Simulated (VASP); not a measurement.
# CoPdO2 (R-3m) in VASP: further runs

Runs on CoPdO2. Level: PBE+U. Tasks: single point.

Everything below comes from runs of VASP 6.6.1. Logs are shortened: lines on timing, memory, paths and dates and some standing lists are left out, and cuts for length are marked.

**1. The cell of the first run**

Symmetry: R-3m, No. 166, trigonal system. Conventional cell: a = 2.752 Å, b = 2.752 Å, c = 18.261 Å, α = 90.00°, β = 90.00°, γ = 120.00°. Co (site symmetry -3m) has 6 O at 1.88 Å within 2.5 Å. Within 2.8 Å of Pd (site symmetry -3m) lie 2 O at 2.04 Å and 6 Pd at 2.75 Å. Within 2.6 Å of O (site symmetry 3m) lie 3 Co at 1.88 Å and 1 Pd at 2.04 Å and 3 O at 2.57 Å.

**2. Single point, PBE+U (biaxial strain in the a-b plane: -4.0 %)**

Contents of INCAR:

```
SYSTEM = CoPdO2
ALGO = Normal ; EDIFF = 1E-6
ENCUT = 520 ; GGA = PE
ISIF = 2 ; ISMEAR = 0
LASPH = .True. ; LCHARG = .True.
LDAU = .True. ; LDAUJ = 0 0 0
LDAUL = 2 -1 -1 ; LDAUPRINT = 1
LDAUTYPE = 2 ; LDAUU = 3.32 0 0
LELF = .True. ; LMAXMIX = 4
LREAL = .False. ; LVHAR = .True.
LWAVE = .False. ; NBANDS = 58
NELM = 150 ; PREC = Accurate
SIGMA = 0.1
```

Contents of KPOINTS:

```
k-points
0
Gamma
  12 12 2
  0 0 0
```

Contents of POSCAR:

```
CoPdO2
1.0
    2.7515237444      0.0000000000      0.0000000000
   -1.3757618722      2.3828894618      0.0000000000
    0.0000000000      0.0000000000     18.2612587218
Co Pd O
3 3 6
Direct
    0.6666666667      0.3333333333      0.8333333333
    0.3333333333      0.6666666667      0.1666666667
    0.0000000000      0.0000000000      0.5000000000
    0.0000000000      0.0000000000      0.0000000000
    0.6666666667      0.3333333333      0.3333333333
    0.3333333333      0.6666666667      0.6666666667
    0.3333333333      0.6666666667      0.7781331690
    0.0000000000      0.0000000000      0.8885334977
    0.0000000000      0.0000000000      0.1114665023
    0.6666666667      0.3333333333      0.2218668310
    0.6666666667      0.3333333333      0.4447998356
    0.3333333333      0.6666666667      0.5552001644
```

Potentials or basis: VASP PAW PBE potentials, release 64 (Co, Pd, O).

On the command line:

```bash
cat potpaw_PBE.64/Co/POTCAR potpaw_PBE.64/Pd/POTCAR potpaw_PBE.64/O/POTCAR > POTCAR
mpirun -np 1 vasp_std > vasp.out
```

OUTCAR:

```text
SYSTEM = CoPdO2
   EDIFF = 1E-6
   ENCUT = 520
   GGA = PE
   ISIF = 2
   ISMEAR = 0
   LASPH = .True.
   LREAL = .False.
   NELM = 150
   PREC = Accurate

 ion  position               nearest neighbor table
   1  0.667  0.333  0.833-   7 1.88   7 1.88   7 1.88   8 1.88   8 1.88   8 1.88
   2  0.333  0.667  0.167-  10 1.88  10 1.88  10 1.88   9 1.88   9 1.88   9 1.88
   3  0.000  0.000  0.500-  11 1.88  12 1.88  11 1.88  12 1.88  11 1.88  12 1.88
   4  0.000  0.000  0.000-   8 2.04   9 2.04
   5  0.667  0.333  0.333-  10 2.04  11 2.04
   6  0.333  0.667  0.667-   7 2.04  12 2.04
   7  0.333  0.667  0.778-   1 1.88   1 1.88   1 1.88   6 2.04
   8  0.000  0.000  0.889-   1 1.88   1 1.88   1 1.88   4 2.04
   9  0.000  0.000  0.111-   2 1.88   2 1.88   2 1.88   4 2.04
  10  0.667  0.333  0.222-   2 1.88   2 1.88   2 1.88   5 2.04
  11  0.667  0.333  0.445-   3 1.88   3 1.88   3 1.88   5 2.04
  12  0.333  0.667  0.555-   3 1.88   3 1.88   3 1.88   6 2.04

  LATTYP: Found a hexagonal cell.
 ALAT       =     2.7515237444
 C/A-ratio  =     6.6367803509

  Lattice vectors:

 A1 = (   2.7515237444,   0.0000000000,   0.0000000000)
 A2 = (  -1.3757618722,   2.3828894618,   0.0000000000)
 A3 = (   0.0000000000,   0.0000000000,  18.2612587218)

Analysis of symmetry for initial positions (statically):
=====================================================================
 Subroutine PRICEL returns following result:

  LATTYP: Found a trigonal (rhomboedric) cell.
 ALAT       =     6.2909654708
 COS(alpha) =     0.9043506701

  Lattice vectors:

 A1 = (   1.3757618725,  -0.7942964874,  -6.0870862418)
 A2 = (  -1.3757618728,  -0.7942964869,  -6.0870862382)
 A3 = (   0.0000000003,   1.5885929744,  -6.0870862418)

   3 primitive cells build up your supercell.

 Routine SETGRP: Setting up the symmetry group for a
 hexagonal supercell.

 Subroutine GETGRP returns: Found 12 space group operations
 (whereof 12 operations were pure point group operations)
 out of a pool of 24 trial point group operations.

The static configuration has the point symmetry D_3d.

Analysis of symmetry for dynamics (positions and initial velocities):
=====================================================================
 Subroutine PRICEL returns following result:

  LATTYP: Found a trigonal (rhomboedric) cell.
 ALAT       =     6.2909654708
 COS(alpha) =     0.9043506701

  Lattice vectors:

 A1 = (   1.3757618725,  -0.7942964874,  -6.0870862418)
 A2 = (  -1.3757618728,  -0.7942964869,  -6.0870862382)
 A3 = (   0.0000000003,   1.5885929744,  -6.0870862418)

   3 primitive cells build up your supercell.

 Routine SETGRP: Setting up the symmetry group for a
 hexagonal supercell.

 Subroutine GETGRP returns: Found 12 space group operations
 (whereof 12 operations were pure point group operations)
 out of a pool of 24 trial point group operations.

The dynamic configuration has the point symmetry D_3d.

 Subroutine INISYM returns: Found 12 space group operations
 (whereof 12 operations are pure point group operations),
 and found     3 'primitive' translations

----------------------------------------------------------------------------------------

                                     Primitive cell
[... 78 lines left out ...]
   number of dos      NEDOS =    301   number of ions     NIONS =     12
   total plane-waves  NPLWV =  56000
   dimension x,y,z NGX =    20 NGY =   20 NGZ =  140
   dimension x,y,z NGXF=    40 NGYF=   40 NGZF=  280
   ions per type =               3   3   6
   NGX,Y,Z   is equivalent  to a cutoff of  12.08, 12.08, 12.75 a.u.
   NGXF,Y,Z  is equivalent  to a cutoff of  24.17, 24.17, 25.49 a.u.
 SYSTEM =  CoPdO2
   PREC   = accura    normal or accurate (medium, high low for compatibility)
   ISTART =      0    job   : 0-new  1-cont  2-samecut
   ICHARG =      2    charge: 1-file 2-atom 10-const
   ISPIN  =      1    spin polarized calculation?
   LNONCOLLINEAR =      F non collinear calculations
   LSORBIT =      F    spin-orbit coupling
   LASPH  =      T    aspherical Exc in radial PAW
   ENCUT  =  520.0 eV  38.22 Ry    6.18 a.u.   5.12  5.12 33.95*2*pi/ulx,y,z
   NELM   =    150;   NELMIN=  2; NELMDL= -5     # of ELM steps
   EDIFF  = 0.1E-05   stopping-criterion for ELM
   LREAL  =      F    real-space projection
   EDIFFG = 0.1E-04   stopping-criterion for IOM
   NSW    =      0    number of steps for IOM
   IBRION =     -1    ionic relax: 0-MD 1-quasi-New 2-CG
   NFREE  =      0    steps in history (QN), initial steepest desc. (CG)
   ISIF   =      2    stress and relaxation
   ISYM   =      2    0-nonsym 1-usesym 2-fastsym
   POTIM  = 0.5000    time-step for ionic-motion
   TEBEG  =    0.0;   TEEND  =   0.0 temperature during run
   PSTRESS=    0.0 pullay stress
   NELECT =      93.0000    total number of electrons
   NUPDOWN=      -1.0000    fix difference up-down
   EMIN   =  10.00;   EMAX   =-10.00  energy-range for DOS
   EFERMI =   0.00;   METHOD = LEGACY
   ISMEAR =     0;   SIGMA  =   0.10  broadening in eV -4-tet -1-fermi 0-gaus
   EFERMI_NEDOS =   21; number of points for ismear=-14 and -15
   IALGO  =     38    algorithm
   IMIX   =      4    mixing-type and parameters
     AMIX     =   0.40;   BMIX     =  1.00
     AMIX_MAG =   1.60;   BMIX_MAG =  1.00
  volume/ion in A,a.u.               =       9.98        67.33
  Fermi-wavevector in a.u.,A,eV,Ry     =   1.504873  2.843798 30.812336  2.264643
  Thomas-Fermi vector in A             =   2.615796
   LORBIT       =      0    0 simple, 1 ext, 2 COOP (PROOUT), +10 PAW based schemes
 LDA+U is selected, type is set to LDAUTYPE =  2
   angular momentum for each species LDAUL =     2   -1   -1
   U (eV)           for each species LDAUU =   3.3  0.0  0.0
   J (eV)           for each species LDAUJ =   0.0  0.0  0.0
   GGA     = PE    functional components
   LHFCALC =     F    Hartree Fock is set to
   AEXX    =    0.0000 exact exchange contribution
   IVDW    =     0    specifies the selected vdW correction
   LEPSILON=     F    determine dielectric tensor
   LRPA    =     F    only Hartree local field effects (RPA)
 non-spin polarized calculation
 Gauss-broadening in eV      SIGMA  =   0.10
  energy-cutoff  :      520.00
  volume of cell :      119.73
 maximum number of plane-waves:      3252
   NGX = 11   NGY = 11   NGZ = 67

atom =   1  type =  1  l = 2

 onsite density matrix

spin component  1
[... 83 lines left out ...]
  o =  0.4112  v =  0.5521  0.0000  0.0000 -0.8338  0.0000  0.0000  0.0000  0.0000  0.0000  0.0000      0.0000  0.0000  0.0000  0.0000  0.0000  0.0000  0.0000  0.0000  0.0000  0.0000
  o =  0.4112  v =  0.0000  0.0000  0.0000  0.0000  0.0000  0.5521  0.0000  0.0000 -0.8338  0.0000      0.0000  0.0000  0.0000  0.0000  0.0000  0.0000  0.0000  0.0000  0.0000  0.0000
  o =  0.4112  v =  0.0000 -0.8338 -0.0000 -0.0000  0.5521  0.0000  0.0000  0.0000  0.0000  0.0000      0.0000  0.0000  0.0000  0.0000  0.0000  0.0000  0.0000  0.0000  0.0000  0.0000
  o =  0.4112  v =  0.0000  0.0000  0.0000  0.0000  0.0000  0.0000 -0.8338 -0.0000 -0.0000  0.5521      0.0000  0.0000  0.0000  0.0000  0.0000  0.0000  0.0000  0.0000  0.0000  0.0000
  o =  0.9662  v =  0.0000  0.0000  0.0000  0.0000  0.0000 -0.8338  0.0000  0.0000 -0.5521  0.0000      0.0000  0.0000  0.0000  0.0000  0.0000  0.0000  0.0000  0.0000  0.0000  0.0000
  o =  0.9662  v = -0.8338  0.0000  0.0000 -0.5521  0.0000  0.0000  0.0000  0.0000  0.0000  0.0000      0.0000  0.0000  0.0000  0.0000  0.0000  0.0000  0.0000  0.0000  0.0000  0.0000
  o =  0.9662  v =  0.0000  0.0000  0.0000  0.0000  0.0000  0.0000 -0.5521  0.0000 -0.0000 -0.8338      0.0000  0.0000  0.0000  0.0000  0.0000  0.0000  0.0000  0.0000  0.0000  0.0000
  o =  0.9662  v =  0.0000 -0.5521  0.0000 -0.0000 -0.8338  0.0000  0.0000  0.0000  0.0000  0.0000      0.0000  0.0000  0.0000  0.0000  0.0000  0.0000  0.0000  0.0000  0.0000  0.0000
  o =  0.9690  v =  0.0000 -0.0000 -1.0000 -0.0000 -0.0000  0.0000  0.0000  0.0000  0.0000  0.0000      0.0000  0.0000  0.0000  0.0000  0.0000  0.0000  0.0000  0.0000  0.0000  0.0000
  o =  0.9690  v =  0.0000  0.0000  0.0000  0.0000  0.0000  0.0000 -0.0000 -1.0000 -0.0000 -0.0000      0.0000  0.0000  0.0000  0.0000  0.0000  0.0000  0.0000  0.0000  0.0000  0.0000

 number of electron      92.9999998 magnetization

 Free energy of the ion-electron system (eV)
  ---------------------------------------------------
  ext. energy  EPLUGINS =         0.00000000
  ---------------------------------------------------
  free energy    TOTEN  =       -70.09011038 eV

  energy without entropy =      -70.06488190  energy(sigma->0) =      -70.07749614

 E-fermi :   8.1941     XC(G=0): -12.6600

 val. band max:        8.1937207514   @ k =   0.4167  -0.0000   0.0000
 cond. band min:       8.2264788172   @ k =   0.3333   0.0833   0.5000
 fundamental gap:      0.0327580658
 Fermi energy:         8.1941141327

 k-point     1 :       0.0000    0.0000    0.0000
  band No.  band energies     occupation
      1     -12.7482      2.00000
      2     -12.6549      2.00000
      3     -12.6549      2.00000
      4     -11.1158      2.00000
      5     -11.1158      2.00000
      6     -10.9620      2.00000
[... 1453 lines left out ...]
     57      12.2239      0.00000
     58      17.8042      0.00000

 [... further k-points ...]

------------------------ aborting loop because EDIFF is reached ----------------------------------------

  FORCE on cell =-STRESS in cart. coord.  units (eV):
  Direction    XX          YY          ZZ          XY          YZ          ZX
  --------------------------------------------------------------------------------------
  -------------------------------------------------------------------------------------
  Total       11.6729696     11.6729696     -2.7867405      0.0000000      0.0000000      0.0000000
  in kB      156.2010925    156.2010925    -37.2905889      0.0000000      0.0000000      0.0000000
  external PRESSURE =      91.7038654 kB  Pullay stress =       0.0000000 kB

 VOLUME and BASIS-vectors are now :
 -----------------------------------------------------------------------------
  energy-cutoff  :      520.00
  volume of cell :      119.73
      direct lattice vectors                 reciprocal lattice vectors
     2.751523744  0.000000000  0.000000000     0.363434988  0.209829288  0.000000000
    -1.375761872  2.382889462  0.000000000     0.000000000  0.419658577  0.000000000
     0.000000000  0.000000000 18.261258722     0.000000000  0.000000000  0.054760738

 POSITION                                       TOTAL-FORCE (eV/Angst)
 -----------------------------------------------------------------------------------
      1.37576      0.79430     15.21772         0.000000      0.000000      0.000000
     -0.00000      1.58859      3.04354         0.000000      0.000000      0.000000
      0.00000      0.00000      9.13063         0.000000      0.000000      0.000000
      0.00000      0.00000      0.00000         0.000000      0.000000      0.000000
      1.37576      0.79430      6.08709         0.000000      0.000000      0.000000
     -0.00000      1.58859     12.17417         0.000000      0.000000      0.000000
     -0.00000      1.58859     14.20969         0.000000      0.000000     -0.323500
      0.00000      0.00000     16.22574        -0.000000      0.000000      0.323500
      0.00000      0.00000      2.03552         0.000000     -0.000000     -0.323500
      1.37576      0.79430      4.05157        -0.000000      0.000000      0.323500
      1.37576      0.79430      8.12260         0.000000     -0.000000     -0.323500
     -0.00000      1.58859     10.13865        -0.000000     -0.000000      0.323500
 -----------------------------------------------------------------------------------
    total drift:                                0.000000      0.000000      0.000000

  FREE ENERGIE OF THE ION-ELECTRON SYSTEM (eV)
  ---------------------------------------------------
  free  energy   TOTEN  =       -70.0901103836 eV

  energy  without entropy=      -70.0648818979  energy(sigma->0) =      -70.07749614
```

Run time: 9.9 min. Hardware: 1 thread of Intel Xeon 8259CL, shared host; peak memory 0.37 GiB.

Results:

* Free energy: -70.0901 eV
* Pressure: 9.2 GPa
* Largest force: 0.324 eV/Å
* Band gap on the k mesh: zero (an odd number of electrons rules out a gap without spin polarisation)

Forces on the atoms (eV/Å):
```
Co   0.000  0.000  0.000
Co   0.000  0.000  0.000
Co   0.000  0.000  0.000
Pd   0.000  0.000  0.000
Pd   0.000  0.000  0.000
Pd   0.000  0.000  0.000
O    0.000  0.000 -0.324
O    0.000  0.000  0.324
O    0.000  0.000 -0.324
O    0.000  0.000  0.324
O    0.000  0.000 -0.324
O    0.000  0.000  0.324
```

Levels at points of the mesh, in eV from the Fermi level:
```csv
k point,band 44,band 45,band 46,band 47,band 48,band 49,band 50,band 51
"(0.00, 0.00, 0.00)",-1.49,-0.95,-0.95,-0.95,-0.95,2.19,2.19,2.19
"(0.50, 0.00, 0.00)",-0.25,-0.25,0.20,0.51,0.51,2.06,2.06,2.16
"(0.00, 0.00, 0.50)",-1.28,-1.28,-1.28,-0.80,-0.80,2.13,2.13,2.30
"(0.50, 0.00, 0.50)",-0.25,-0.25,0.29,0.29,0.65,1.89,2.10,2.29
```

Eigenvalues of the final occupation matrices:
```csv
site,spin,trace,eigenvalues
site 1 d,1,3.72,0.41 0.41 0.97 0.97 0.97
site 1 d,2,3.72,0.41 0.41 0.97 0.97 0.97
site 2 d,1,3.72,0.41 0.41 0.97 0.97 0.97
site 2 d,2,3.72,0.41 0.41 0.97 0.97 0.97
site 3 d,1,3.72,0.41 0.41 0.97 0.97 0.97
site 3 d,2,3.72,0.41 0.41 0.97 0.97 0.97
```

Caveat: the cell differs from its parent crystal (biaxial strain in the a-b plane: -4.0 %); the stress differs along the axes, from -4 to 16 GPa; an odd number of electrons without spin polarisation forces a metal; a magnetic or distorted state may lie lower; the run has no spin polarisation; U without spin polarisation on a metal has little footing. Spin polarisation is off, so any magnetic state and its effect on volume and gap are missing.

(Continued in part 2 of 3.)

The gap in the log of VASP goes by the Fermi energy; the results here count the filled bands.